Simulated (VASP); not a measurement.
# Si16C16N (a cell with a defect) in VASP: further runs

Si16C16N (a cell with a defect) is run at these levels: PBE; tasks: single point.

Program: VASP 6.6.1. These are calculated values, not measurements. Logs are shortened: lines on timing, memory, paths and dates and some standing lists are left out, and cuts for length are marked.

### Step 1. The cell of the first run

The cell holds a defect, 33 atoms: a = 6.188 Å, b = 6.188 Å, c = 10.129 Å, α = 90.00°, β = 90.00°, γ = 120.00°.

### Step 2. Single point, PBE

File INCAR:

```
PREC     = Accurate       # precision mode
ENCUT    = 520            # plane-wave cutoff, eV
EDIFF    = 1E-6           # SCF threshold, eV
ISMEAR   = -1             # smearing method
SIGMA    = 0.01           # smearing width, eV
LREAL    = Auto         
LASPH    = T              # aspherical terms in the spheres
NELM     = 120            # most SCF steps
ALGO     = Normal         # electronic algorithm
ISIF     = 2              # what is computed and relaxed
LWAVE    = F              # write WAVECAR
LCHARG   = F              # write CHGCAR
GGA      = PE             # functional
NELECT   = 134.0        
NBANDS   = 88             # bands
GGA_COMPAT= F
```

File KPOINTS:

```
Automatic mesh
0
Gamma
  1 1 1
  0.25 0.25 0.25
```

File POSCAR:

```
Si16C16N
1.0
    6.1879230300      0.0000000600      0.0000000000
   -3.0939615600      5.3588985100      0.0000000000
    0.0000000000      0.0000000000     10.1287833600
Si C N
16 16 1
Direct
    0.3390484048      0.1649708383      0.9349808031
    0.1687528007      0.3391306976      0.4385988763
    0.0011116429      0.0207949450      0.7132775718
    0.0067171879      0.0046281898      0.1904079623
    0.3401323362      0.6693715085      0.9332880035
    0.1675128760      0.8458006774      0.4344680742
    0.0036248806      0.5203970545      0.6783179930
    0.0046012885      0.5043418894      0.1864150839
    0.8143197049      0.2040353907      0.9153894076
    0.6699310439      0.3418131462      0.4341460217
    0.4985241849      0.0079775667      0.6757620098
    0.5066622638      0.0056080498      0.1836019129
    0.8406388435      0.6593881080      0.9409698738
    0.6738675754      0.8432637698      0.4371039287
    0.5072240189      0.5063654340      0.6860366890
    0.5028934057      0.5050711382      0.1858922176
    0.3485121784      0.1741215993      0.7451860437
    0.1707399602      0.3403089247      0.2507666429
    0.0037284965      0.0090869420      0.5050186995
    0.0354607458     -0.0342465904      0.0153159560
    0.3378812640      0.6737731594      0.7446489605
    0.1720397854      0.8382295319      0.2489228874
    0.0062134014      0.5139414368      0.4939249683
    0.0074164139      0.5018094660      0.0016850987
    0.8226759959      0.1945304522      0.7295061744
    0.6697926485      0.3398159074      0.2470763675
    0.5005589014      0.0054641770      0.4923540985
    0.5155291973      0.0037007547     -0.0023712621
    0.8384250534      0.6740577272      0.7517011401
    0.6703652520      0.8395374444      0.2496047067
    0.5054297175      0.5080626111      0.4991694284
    0.5029144650      0.5000841059      0.0002954945
    0.0002673813      0.0897453085      0.9024248693
```

Potentials or basis: VASP PAW PBE potentials, release 64 (Si, C, N).

The run is started by

```console
cat potpaw_PBE.64/Si/POTCAR potpaw_PBE.64/C/POTCAR potpaw_PBE.64/N/POTCAR > POTCAR
mpirun -np 1 vasp_std > vasp.out
```

OUTCAR:

```text
PREC = Accurate
   ENCUT = 520
   EDIFF = 1E-6
   ISMEAR = -1
   LREAL = Auto
   LASPH = T
   NELM = 120
   ISIF = 2
   GGA = PE
   NELECT = 134.0

 ion  position               nearest neighbor table
   1  0.339  0.165  0.935-  20 1.84  32 1.91  28 1.92  17 1.92  33 1.94   9 2.83   3 2.89  12 3.07
                             5 3.07  13 3.08  13 3.11  15 3.12   5 3.12  11 3.13  16 3.13   4 3.14
   2  0.169  0.339  0.439-  19 1.89  23 1.89  18 1.90  31 1.91   6 3.05   7 3.06  14 3.07   4 3.09
                            10 3.09  15 3.09  10 3.10   8 3.10  14 3.12  16 3.12   6 3.14
   3  0.001  0.021  0.713-  17 1.89  25 1.89  29 1.90  33 1.96  19 2.11   9 2.85   1 2.89  13 3.01
                            15 3.08  11 3.09   7 3.10   7 3.12  15 3.13  11 3.14
   4  0.007  0.005  0.190-  20 1.81  22 1.87  30 1.90  18 1.90   6 3.01  14 3.07  16 3.08   2 3.09
                             8 3.09  12 3.09  12 3.10   8 3.10  16 3.10  13 3.13   1 3.14
   5  0.340  0.669  0.933-  32 1.90  28 1.91  21 1.91  24 1.91  13 3.06  15 3.07   1 3.07   9 3.09
                            16 3.10  12 3.11   1 3.12  13 3.13   8 3.13   9 3.14
   6  0.168  0.846  0.434-  23 1.88  27 1.88  22 1.88  19 1.89   4 3.01  11 3.02   7 3.02  14 3.05
                             2 3.05  10 3.09  10 3.10   8 3.11  12 3.12   2 3.14  14 3.14
   7  0.004  0.520  0.678-  25 1.83  29 1.86  23 1.87  21 1.91   9 2.95   6 3.02  15 3.03  11 3.04
                            10 3.05   2 3.06   3 3.10  13 3.11   3 3.12  11 3.15
   8  0.005  0.504  0.186-  24 1.87  18 1.89  26 1.90  22 1.90  13 3.02  16 3.08  12 3.08  10 3.08
                             4 3.09   4 3.10  12 3.10   2 3.10  16 3.11   6 3.11   5 3.13
   9  0.814  0.204  0.915-  33 1.63  28 1.83  24 1.84  25 1.89  13 2.75   1 2.83   3 2.85   7 2.95
[... 16 lines left out ...]
  18  0.171  0.340  0.251-   8 1.89  16 1.90   4 1.90   2 1.90
  19  0.004  0.009  0.505-   2 1.89   6 1.89  14 1.90   3 2.11
  20  0.035  0.966  0.015-  33 1.45   4 1.81  13 1.82   1 1.84
  21  0.338  0.674  0.745-  15 1.90   5 1.91   7 1.91  11 1.92
  22  0.172  0.838  0.249-   4 1.87   6 1.88   8 1.90  12 1.91
[... 8 lines left out ...]
  31  0.505  0.508  0.499-  10 1.89  15 1.89  14 1.90   2 1.91
  32  0.503  0.500  0.000-  16 1.88   5 1.90  13 1.91   1 1.91
  33  0.000  0.090  0.902-  20 1.45   9 1.63   1 1.94   3 1.96  13 2.36

  LATTYP: Found a hexagonal cell.
 ALAT       =     6.1879230300
 C/A-ratio  =     1.6368631786

  Lattice vectors:

 A1 = (   6.1879230300,   0.0000000600,   0.0000000000)
 A2 = (  -3.0939615600,   5.3588985100,   0.0000000000)
 A3 = (   0.0000000000,   0.0000000000,  10.1287833600)

Analysis of symmetry for initial positions (statically):
=====================================================================
 Subroutine PRICEL returns:
 Original cell was already a primitive cell.

 Routine SETGRP: Setting up the symmetry group for a
 hexagonal supercell.

[... 173 lines left out ...]
   NUPDOWN=      -1.0000    fix difference up-down
   EMIN   =  10.00;   EMAX   =-10.00  energy-range for DOS
   EFERMI =   0.00;   METHOD = LEGACY
   ISMEAR =    -1;   SIGMA  =   0.01  broadening in eV -4-tet -1-fermi 0-gaus
   EFERMI_NEDOS =   21; number of points for ismear=-14 and -15
   IALGO  =     38    algorithm
   IMIX   =      4    mixing-type and parameters
     AMIX     =   0.40;   BMIX     =  1.00
     AMIX_MAG =   1.60;   BMIX_MAG =  1.00
  volume/ion in A,a.u.               =      10.18        68.68
  Fermi-wavevector in a.u.,A,eV,Ry     =   1.205176  2.277453 19.761775  1.452450
  Thomas-Fermi vector in A             =   2.340880
   LORBIT       =      0    0 simple, 1 ext, 2 COOP (PROOUT), +10 PAW based schemes
   GGA     = PE    functional components
   LHFCALC =     F    Hartree Fock is set to
   AEXX    =    0.0000 exact exchange contribution
   IVDW    =     0    specifies the selected vdW correction
   LEPSILON=     F    determine dielectric tensor
   LRPA    =     F    only Hartree local field effects (RPA)
 non-spin polarized calculation
  energy-cutoff  :      520.00
  volume of cell :      335.88
 maximum number of plane-waves:      9024
 NGX is ok and might be reduce to    48

 number of electron     134.0000000 magnetization

 Free energy of the ion-electron system (eV)
  ---------------------------------------------------
  ext. energy  EPLUGINS =         0.00000000
  ---------------------------------------------------
  free energy    TOTEN  =      -240.45860291 eV

  energy without entropy =     -240.45860291  energy(sigma->0) =     -240.45860291

 E-fermi :   9.2670     XC(G=0): -11.4406

 val. band max:        9.0047924938   @ k =  -0.2500   0.5000   0.2500
 cond. band min:      11.4593747124   @ k =   0.5000  -0.2500   0.2500
 fundamental gap:      2.4545822186
 Fermi energy:         9.2669831332

 k-point     1 :       0.2500    0.2500    0.2500
  band No.  band energies     occupation
      1      -9.4313      2.00000
      2      -6.3529      2.00000
      3      -5.8780      2.00000
      4      -5.6041      2.00000
      5      -5.1511      2.00000
      6      -5.0686      2.00000
[... 481 lines left out ...]
     78      13.6865      0.00000
     79      13.7800      0.00000
 [bands above 79 left out]

------------------------ aborting loop because EDIFF is reached ----------------------------------------

  FORCE on cell =-STRESS in cart. coord.  units (eV):
  Direction    XX          YY          ZZ          XY          YZ          ZX
  --------------------------------------------------------------------------------------
  -------------------------------------------------------------------------------------
  Total       25.4511280     18.3883025     28.0972817     -9.5962541     -3.6757328      2.9715094
  in kB      121.4059292     87.7151283    134.0285035    -45.7756588    -17.5338300     14.1745726
  external PRESSURE =     114.3831870 kB  Pullay stress =       0.0000000 kB

 VOLUME and BASIS-vectors are now :
 -----------------------------------------------------------------------------
  energy-cutoff  :      520.00
  volume of cell :      335.88
      direct lattice vectors                 reciprocal lattice vectors
     6.187923030  0.000000060  0.000000000     0.161605112  0.093302757  0.000000000
    -3.093961560  5.358898510  0.000000000    -0.000000002  0.186605511  0.000000000
     0.000000000  0.000000000 10.128783360     0.000000000  0.000000000  0.098728541

 POSITION                                       TOTAL-FORCE (eV/Angst)
 -----------------------------------------------------------------------------------
      1.58759      0.88406      9.47022        -0.298640      0.108344     -0.069334
     -0.00503      1.81737      4.44247         0.109780     -0.058758      0.016186
     -0.05746      0.11144      7.22463         0.110238     -0.056914     -0.016301
      0.02725      0.02480      1.92860        -0.223683      0.086092     -0.062306
      0.03370      3.58709      9.45307        -0.053876      0.035687     -0.020612
     -1.58032      4.53256      4.40063         0.114215     -0.045114     -0.015164
[... 25 lines left out ...]
      1.56475      2.67990      0.00299         0.037835     -0.045234     -0.136685
     -0.27601      0.48094      9.14047         0.582757      0.323651     -0.520272
 -----------------------------------------------------------------------------------
    total drift:                               -0.027153     -0.081228      0.002112

  FREE ENERGIE OF THE ION-ELECTRON SYSTEM (eV)
  ---------------------------------------------------
  free  energy   TOTEN  =      -240.4586029056 eV

  energy  without entropy=     -240.4586029056  energy(sigma->0) =     -240.45860291
```

OSZICAR:

```text
N       E                     dE             d eps       ncg     rms          rms(c)
DAV:   1     0.444784174871E+03    0.44478E+03   -0.62247E+04  1056   0.138E+03
DAV:   2    -0.228400954942E+03   -0.67319E+03   -0.64592E+03  1336   0.246E+02
DAV:   3    -0.269882852300E+03   -0.41482E+02   -0.41182E+02  1248   0.602E+01
DAV:   4    -0.270783327727E+03   -0.90048E+00   -0.89720E+00  1320   0.956E+00
DAV:   5    -0.270805644763E+03   -0.22317E-01   -0.22287E-01  1296   0.147E+00    0.360E+01
DAV:   6    -0.241196655424E+03    0.29609E+02   -0.95948E+01  1200   0.247E+01    0.163E+01
DAV:   7    -0.240632497719E+03    0.56416E+00   -0.10586E+01  1312   0.914E+00    0.713E+00
DAV:   8    -0.240475889411E+03    0.15661E+00   -0.10908E+00  1200   0.331E+00    0.269E+00
DAV:   9    -0.240458390494E+03    0.17499E-01   -0.21273E-01  1248   0.161E+00    0.624E-01
DAV:  10    -0.240457329217E+03    0.10613E-02   -0.58035E-02  1240   0.762E-01    0.281E-01
DAV:  11    -0.240458214871E+03   -0.88565E-03   -0.84686E-03  1200   0.349E-01    0.174E-01
DAV:  12    -0.240458562725E+03   -0.34785E-03   -0.13429E-03  1248   0.115E-01    0.578E-02
DAV:  13    -0.240458602111E+03   -0.39386E-04   -0.20523E-04  1200   0.459E-02    0.190E-02
DAV:  14    -0.240458602870E+03   -0.75954E-06   -0.14647E-05  1312   0.134E-02    0.100E-02
DAV:  15    -0.240458602906E+03   -0.35268E-07   -0.32677E-06   920   0.636E-03
   1 F= -.24045860E+03 E0= -.24045860E+03  d E =-.474954E-12
```

Wall time 5.8 min (1 thread of Intel Xeon 8481C, shared host); peak memory 0.47 GiB.

Results:

| Item | Value |
| --- | --- |
| Free energy | -240.4586 eV |
| Largest force | 0.846 eV/Å |

Forces on the atoms (eV/Å):
```
Si  -0.299  0.108 -0.069
Si   0.110 -0.059  0.016
Si   0.110 -0.057 -0.016
Si  -0.224  0.086 -0.062
Si  -0.054  0.036 -0.021
Si   0.114 -0.045 -0.015
Si   0.123 -0.131 -0.070
Si  -0.076  0.000 -0.103
Si  -0.004  0.093  0.195
Si   0.119 -0.062  0.022
Si   0.119  0.039 -0.014
Si  -0.015  0.047  0.017
Si  -0.137  0.040  0.134
Si   0.119 -0.063 -0.036
Si   0.084 -0.066  0.003
Si  -0.090  0.145  0.081
C   -0.013  0.150 -0.112
C    0.149 -0.106  0.054
C   -0.104  0.015 -0.040
C   -0.176 -0.332  0.316
C   -0.099  0.105  0.094
C    0.189 -0.017 -0.020
C   -0.126  0.021  0.051
C    0.019 -0.155  0.140
C   -0.391  0.065 -0.075
C    0.129 -0.101  0.026
C   -0.064  0.069  0.029
C    0.025 -0.078  0.077
C   -0.230  0.072 -0.042
C    0.146 -0.154  0.101
C   -0.074  0.053 -0.004
C    0.038 -0.045 -0.137
N    0.583  0.324 -0.520
```

Levels at points of the mesh, in eV from the Fermi level:
```tsv
k point	band 65	band 66	band 67	band 68	band 69	band 70
(0.25, 0.25, 0.25)	-1.70	-0.90	-0.58	2.35	2.48	2.68
```

Caveat: the k points lie up to 0.59 Å⁻¹ apart; the cell carries a net charge on a neutralising background, which shifts energy and pressure; the cell is charged against a uniform background, so pressure and absolute levels hang on convention.

### Step 3. Single point, PBE

File INCAR:

```
SYSTEM = Si16C16N
PREC = Accurate
ENCUT = 520
EDIFF = 1E-6
ISMEAR = -1
SIGMA = 0.01
LREAL = Auto
LASPH = .TRUE.
NELM = 120
ALGO = Normal
ISIF = 2
LWAVE = .FALSE.
LCHARG = .FALSE.
GGA = PE
NBANDS = 88
NELECT = 134.0
GGA_COMPAT = .FALSE.
```

KPOINTS is that of step 2.

File POSCAR:

```
Si16C16N
1.0
    6.1879230300      0.0000000600      0.0000000000
   -3.0939615600      5.3588985100      0.0000000000
    0.0000000000      0.0000000000     10.1287833600
Si C N
16 16 1
Direct
    0.3418291402      0.1839448867      0.9390323262
    0.1696566427      0.3406177569      0.4338421352
    0.0060259293      0.0038080586      0.6844645357
    0.0040959330      0.0079510742      0.1857948712
    0.3267178402      0.7045746385      0.9218401330
    0.1664731858      0.8384823825      0.4345369867
    0.0000309856      0.5001292700      0.6757328849
    0.0028529863      0.5068560255      0.1820117910
    0.8301762535      0.1570901088      0.9357525641
    0.6672435062      0.3410706429      0.4334736803
    0.5007121404      0.0091268700      0.6823350598
    0.4985556628      0.0094788080      0.1862791347
    0.8518393569      0.6790580083      0.9313511470
    0.6677336152      0.8408224100      0.4354983065
    0.5084829738      0.5176252105      0.6915794080
    0.5056898821      0.5110839410      0.1882120421
    0.3406234933      0.1793299458      0.7494585213
    0.1691773238      0.3430085467      0.2484344773
    0.0031923897      0.0071705034      0.4975210567
    0.0187440437      0.0124693533      0.0044870147
    0.3213640985      0.6757104980      0.7340738503
    0.1653511739      0.8391375544      0.2488131013
   -0.0008223668      0.5019193767      0.4921661193
    0.0138036566      0.5023963402     -0.0043692316
    0.8358077287      0.1675653958      0.7451899929
    0.6683461326      0.3413757429      0.2490067079
    0.5019457026      0.0087051415      0.4962995872
    0.4983961166      0.0236960954      0.0037538566
    0.8509439242      0.6691358200      0.7397575537
    0.6680697859      0.8452268599      0.2486949232
    0.5026983468      0.5070831188      0.4994063769
    0.5296388644      0.5009695487      0.0081687007
   -0.4040715560     -0.2853056412      0.9087691653
```

Potentials or basis: VASP PAW PBE potentials, release 64 (Si, C, N).

The run is started by

```console
cat potpaw_PBE.64/Si/POTCAR potpaw_PBE.64/C/POTCAR potpaw_PBE.64/N/POTCAR > POTCAR
mpirun -np 1 vasp_std > vasp.out
```

Run time: 4.1 min. Hardware: 1 thread of Intel Xeon 8481C, shared host; peak memory 0.47 GiB.

It converged, with:

```
Free energy   : -239.7756 eV
Largest force : 1.537 eV/Å
```

Forces on the atoms (eV/Å):
```
Si  -0.088  0.302  0.090
Si   0.132 -0.033 -0.033
Si   0.098  0.014  0.041
Si  -0.082  0.185  0.063
Si  -0.472  0.261 -0.067
Si   0.124 -0.067 -0.005
Si  -0.018 -0.097 -0.044
Si   0.009  0.039  0.015
Si   0.192  0.086  0.057
Si   0.049 -0.036  0.012
Si   0.034  0.002 -0.076
Si  -0.078  0.012 -0.210
Si   0.019  0.262 -0.126
Si   0.110 -0.044  0.036
Si   0.019  0.146  0.161
Si  -0.088  0.147 -0.026
C   -0.238  0.200  0.047
C    0.190 -0.187  0.044
C   -0.056  0.032  0.016
C   -0.019  0.139 -0.397
C   -0.526  0.229 -0.237
C    0.194 -0.080 -0.026
C   -0.045  0.025  0.007
C    0.154 -0.123  0.032
C   -0.163  0.003  0.183
C    0.191  0.036 -0.068
C   -0.101  0.070  0.004
C   -0.090 -0.202  0.149
C    0.025  0.161 -0.023
C    0.199 -0.011  0.035
C   -0.106  0.049  0.040
C    0.072 -0.076 -0.080
N    0.357 -1.445  0.385
```

Levels at points of the mesh, in eV from the Fermi level:
```csv
k point,band 64,band 65,band 66,band 67,band 68,band 69,band 70,band 71
"(0.25, 0.25, 0.25)",-2.60,-2.25,-1.04,-0.40,1.91,2.10,2.36,2.45
```

Caveat: the k points lie up to 0.59 Å⁻¹ apart; the cell carries a net charge on a neutralising background, which shifts energy and pressure; the cell is charged against a uniform background, so pressure and absolute levels hang on convention.
